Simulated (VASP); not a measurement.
# Cs4ErTe (R-3m) in VASP: relaxation of cell and atoms with PBE

Aim: the relaxation of cell and atoms of Cs4ErTe with PBE.

All numbers are computed with VASP 6.6.1; they aren't measurements. Logs are shortened: lines on timing, memory, paths and dates and some standing lists are left out, and cuts for length are marked.

## Step 1: The cell of the first run

Symmetry: R-3m, No. 166, trigonal system. The conventional cell has a = 6.186 Å, b = 6.186 Å, c = 30.286 Å, α = 90.00°, β = 90.00°, γ = 120.00°. Cs (site symmetry 3m) has 3 Er at 3.79 Å and 1 Te at 3.79 Å and 6 Cs at 4.37 Å within 5.0 Å. Within 5.0 Å of Cs (site symmetry 3m) lie 1 Er at 3.78 Å and 3 Te at 3.79 Å and 6 Cs at 4.37 to 4.38 Å. Er (site symmetry -3m) has 8 Cs at 3.78 to 3.79 Å within 5.0 Å. Te (site symmetry -3m) has 8 Cs at 3.79 Å within 5.0 Å.

The cell was generated, and may not be a known phase.

## Step 2: Relaxation of cell and atoms, PBE

INCAR reads:

```
SYSTEM = Cs4ErTe
PREC = Accurate
ENCUT = 500
EDIFF = 1E-7
ISMEAR = 0
SIGMA = 0.2
LREAL = .False.
LASPH = .True.
NELM = 200
ALGO = Normal
ISIF = 3
LWAVE = .False.
LCHARG = .False.
GGA = PE
IBRION = 2
NSW = 36
EDIFFG = -0.08
GGA_COMPAT = .False.
NELMIN = 4
LMAXMIX = 6
```

KPOINTS reads:

```
regular mesh
0
Gamma
  3 3 3
  0 0 0
```

POSCAR reads:

```
Cs4ErTe
1.0
    3.0928787200      1.7856743600     10.0954581900
   -3.0928787200      1.7856743600     10.0954581900
    0.0000000000     -3.5713487200     10.0954581900
Cs Er Te
4 1 1
Direct
    0.3748667800      0.3748667800      0.3748667800
    0.8752920000      0.8752920000      0.8752920000
    0.1247080000      0.1247080000      0.1247080000
    0.6251332200      0.6251332200      0.6251332200
    0.0000000000      0.0000000000      0.0000000000
    0.5000000000      0.5000000000      0.5000000000
```

Potentials or basis: VASP PAW PBE potentials, release 64 (Cs_sv, Er_3, Te), 4f in core.

Run with:

```sh
cat potpaw_PBE.64/Cs_sv/POTCAR potpaw_PBE.64/Er_3/POTCAR potpaw_PBE.64/Te/POTCAR > POTCAR
mpirun -np 1 vasp_std > vasp.out
```

OUTCAR:

```text
SYSTEM = Cs4ErTe
   PREC = Accurate
   ENCUT = 500
   EDIFF = 1E-7
   ISMEAR = 0
   LREAL = .False.
   LASPH = .True.
   NELM = 200
   ISIF = 3
   GGA = PE
   IBRION = 2
   NSW = 36
   EDIFFG = -0.08
   NELMIN = 4

 ion  position               nearest neighbor table
   1  0.375  0.375  0.375-
   2  0.875  0.875  0.875-
   3  0.125  0.125  0.125-
   4  0.625  0.625  0.625-
   5  0.000  0.000  0.000-
   6  0.500  0.500  0.500-

  LATTYP: Found a trigonal (rhomboedric) cell.
 ALAT       =    10.7085390116
 COS(alpha) =     0.8331618637

  Lattice vectors:

 A1 = (   3.0928787200,   1.7856743600,  10.0954581900)
 A2 = (  -3.0928787200,   1.7856743600,  10.0954581900)
 A3 = (   0.0000000000,  -3.5713487200,  10.0954581900)

Analysis of symmetry for initial positions (statically):
=====================================================================
 Subroutine PRICEL returns:
 Original cell was already a primitive cell.

 Routine SETGRP: Setting up the symmetry group for a
 trigonal (rhombohedral) supercell.

 Subroutine GETGRP returns: Found 12 space group operations
 (whereof 12 operations were pure point group operations)
 out of a pool of 12 trial point group operations.

The static configuration has the point symmetry D_3d.

Analysis of symmetry for dynamics (positions and initial velocities):
=====================================================================
 Subroutine PRICEL returns:
 Original cell was already a primitive cell.

 Routine SETGRP: Setting up the symmetry group for a
 trigonal (rhombohedral) supercell.

 Subroutine GETGRP returns: Found 12 space group operations
 (whereof 12 operations were pure point group operations)
 out of a pool of 12 trial point group operations.

The dynamic configuration has the point symmetry D_3d.

 Subroutine INISYM returns: Found 12 space group operations
 (whereof 12 operations are pure point group operations),
 and found     1 'primitive' translations

----------------------------------------------------------------------------------------

                                     Primitive cell

[... 76 lines left out ...]
   LASPH  =      T    aspherical Exc in radial PAW
   ENCUT  =  500.0 eV  36.75 Ry    6.06 a.u.  19.52 19.52 19.52*2*pi/ulx,y,z
   NELM   =    200;   NELMIN=  4; NELMDL= -5     # of ELM steps
   EDIFF  = 0.1E-06   stopping-criterion for ELM
   LREAL  =      F    real-space projection
   EDIFFG = -.8E-01   stopping-criterion for IOM
   NSW    =     36    number of steps for IOM
   IBRION =      2    ionic relax: 0-MD 1-quasi-New 2-CG
   NFREE  =      1    steps in history (QN), initial steepest desc. (CG)
   ISIF   =      3    stress and relaxation
   ISYM   =      2    0-nonsym 1-usesym 2-fastsym
   POTIM  = 0.5000    time-step for ionic-motion
   TEBEG  =    0.0;   TEEND  =   0.0 temperature during run
   PSTRESS=    0.0 pullay stress
   NELECT =      51.0000    total number of electrons
   NUPDOWN=      -1.0000    fix difference up-down
   EMIN   =  10.00;   EMAX   =-10.00  energy-range for DOS
   EFERMI =   0.00;   METHOD = LEGACY
   ISMEAR =     0;   SIGMA  =   0.20  broadening in eV -4-tet -1-fermi 0-gaus
   EFERMI_NEDOS =   21; number of points for ismear=-14 and -15
   IALGO  =     38    algorithm
   IMIX   =      4    mixing-type and parameters
     AMIX     =   0.40;   BMIX     =  1.00
     AMIX_MAG =   1.60;   BMIX_MAG =  1.00
  volume/ion in A,a.u.               =      55.76       376.26
  Fermi-wavevector in a.u.,A,eV,Ry     =   0.874549  1.652658 10.406222  0.764836
  Thomas-Fermi vector in A             =   1.994095
   LORBIT       =      0    0 simple, 1 ext, 2 COOP (PROOUT), +10 PAW based schemes
   GGA     = PE    functional components
   LHFCALC =     F    Hartree Fock is set to
   AEXX    =    0.0000 exact exchange contribution
   IVDW    =     0    specifies the selected vdW correction
   LEPSILON=     F    determine dielectric tensor
   LRPA    =     F    only Hartree local field effects (RPA)
 conjugate gradient relaxation of ions
 non-spin polarized calculation
 Gauss-broadening in eV      SIGMA  =   0.20
  energy-cutoff  :      500.00
  volume of cell :      334.54
 maximum number of plane-waves:      8515
 NGX is ok and might be reduce to    80

--------------------------------------- Ionic step        1  -------------------------------------------

 number of electron      51.0000001 magnetization

 Free energy of the ion-electron system (eV)
  ---------------------------------------------------
  ext. energy  EPLUGINS =         0.00000000
  ---------------------------------------------------
  free energy    TOTEN  =       -10.08647563 eV

  energy without entropy =       -9.85503516  energy(sigma->0) =       -9.97075540

------------------------ aborting loop because EDIFF is reached ----------------------------------------

  FORCE on cell =-STRESS in cart. coord.  units (eV):
  Direction    XX          YY          ZZ          XY          YZ          ZX
  --------------------------------------------------------------------------------------
  -------------------------------------------------------------------------------------
  Total        3.3997607      3.3997607      4.1185906      0.0000000      0.0000000      0.0000000
  in kB       16.2823279     16.2823278     19.7249888      0.0000000      0.0000000      0.0000000
  external PRESSURE =      17.4298815 kB  Pullay stress =       0.0000000 kB
[... 101 lines left out ...]
  FREE ENERGIE OF THE ION-ELECTRON SYSTEM (eV)
  ---------------------------------------------------
  free  energy   TOTEN  =       -10.5489157466 eV

  energy  without entropy=      -10.2637484275  energy(sigma->0) =      -10.40633209

[... ionic steps 4 to 11 ...]

--------------------------------------- Ionic step       12  -------------------------------------------

 number of electron      50.9999997 magnetization

------------------------ aborting loop because EDIFF is reached ----------------------------------------
[... 75 lines left out ...]
--------------------------------------- Ionic step       14  -------------------------------------------

 number of electron      51.0000010 magnetization

 Free energy of the ion-electron system (eV)
  ---------------------------------------------------
  ext. energy  EPLUGINS =         0.00000000
  ---------------------------------------------------
  free energy    TOTEN  =       -10.97892594 eV

  energy without entropy =      -10.74984462  energy(sigma->0) =      -10.86438528

 E-fermi :   1.3712     XC(G=0):  -6.4838

 val. band max:        1.3685096975   @ k =   0.3333   0.3333   0.3333
 cond. band min:       1.3911230375   @ k =   0.3333   0.0000  -0.0000
 fundamental gap:      0.0226133400
 Fermi energy:         1.3712096712

 k-point     1 :       0.0000    0.0000    0.0000
  band No.  band energies     occupation
      1     -25.6876      2.00000
      2     -25.6876      2.00000
      3     -25.6181      2.00000
      4     -21.9912      2.00000
      5     -21.9598      2.00000
      6     -21.9405      2.00000
[... 220 lines left out ...]
  FREE ENERGIE OF THE ION-ELECTRON SYSTEM (eV)
  ---------------------------------------------------
  free  energy   TOTEN  =       -10.9789259359 eV

  energy  without entropy=      -10.7498446231  energy(sigma->0) =      -10.86438528

 reached required accuracy - stopping structural energy minimisation
```

It took 31 min on 1 thread of Intel Xeon 6975P-C (Granite Rapids), shared host; peak memory 1.1 GiB.

What came out:

| Item | Value |
| --- | --- |
| Free energy | -10.9789 eV |
| Relaxed volume | 71.89 Å³/atom |
| Relaxed cell | a = 13.333 Å, b = 13.333 Å, c = 13.333 Å, α = 27.02°, β = 27.02°, γ = 27.02° |
| Space group after relaxing (to 0.1 Å) | R-3m (No. 166) |
| Energy gained by relaxing | 148.7 meV/atom |
| Ionic steps | 14 |
| Pressure after relaxing | 0.0 GPa |
| Largest force after relaxing | 0.066 eV/Å |
| Band gap on the k mesh | zero (an odd number of electrons rules out a gap without spin polarisation) |

Forces in eV/Å, atoms in the order of the input:
```
Cs   0.000  0.000 -0.049
Cs   0.000  0.000  0.066
Cs   0.000  0.000 -0.066
Cs   0.000  0.000  0.049
Er   0.000  0.000  0.000
Te   0.000  0.000  0.000
```

Step by step:
```csv
step,energy change (eV),largest force (eV/Å),pressure (GPa),volume (Å³)
1,0.0000,0.3967,1.74,334.54
2,-0.2722,0.4088,0.93,364.77
3,-0.4624,0.3903,0.09,415.93
4,-0.4735,0.3775,-0.08,430.84
5,-0.4738,0.3757,-0.10,433.20
6,-0.5086,0.3707,-0.10,433.01
7,-0.6046,0.3470,-0.10,432.32
8,-0.7557,0.2715,-0.06,430.38
9,-0.8474,0.1836,0.19,424.38
10,-0.8556,0.1336,0.11,425.97
11,-0.8667,0.0827,-0.16,446.03
12,-0.8678,0.0942,-0.10,441.43
13,-0.8841,0.0821,-0.06,436.72
14,-0.8925,0.0657,-0.01,431.32
```

Final structure:
```yaml
crystal:
  lattice:
    - [3.11422, 1.79800, 12.83841]
    - [-3.11422, 1.79800, 12.83841]
    - [0.00000, -3.59599, 12.83841]
  atoms:
    - { symbol: Cs, position: [0.39697, 0.39697, 0.39697] }
    - { symbol: Cs, position: [0.86569, 0.86569, 0.86569] }
    - { symbol: Cs, position: [0.13431, 0.13431, 0.13431] }
    - { symbol: Cs, position: [0.60303, 0.60303, 0.60303] }
    - { symbol: Er, position: [0.00000, 0.00000, 0.00000] }
    - { symbol: Te, position: [0.50000, 0.50000, 0.50000] }
```

Caveat: the k points lie up to 0.39 Å⁻¹ apart in the final cell, too coarse for converged energies and pressures of a metal; the volume moved by over 15 % at a fixed basis, so the end points are rough; spin-orbit coupling is left out, which moves the levels of the heavy elements; the 4f electrons are frozen in the core, so they carry no moment and show no levels; the relaxation stopped at a loose force limit of 0.08 eV/Å, so its end isn't a converged minimum. Spin polarisation is off, so any magnetic state and its effect on volume and gap are missing.

The gap in the log of VASP goes by the Fermi energy; the results here count the filled bands.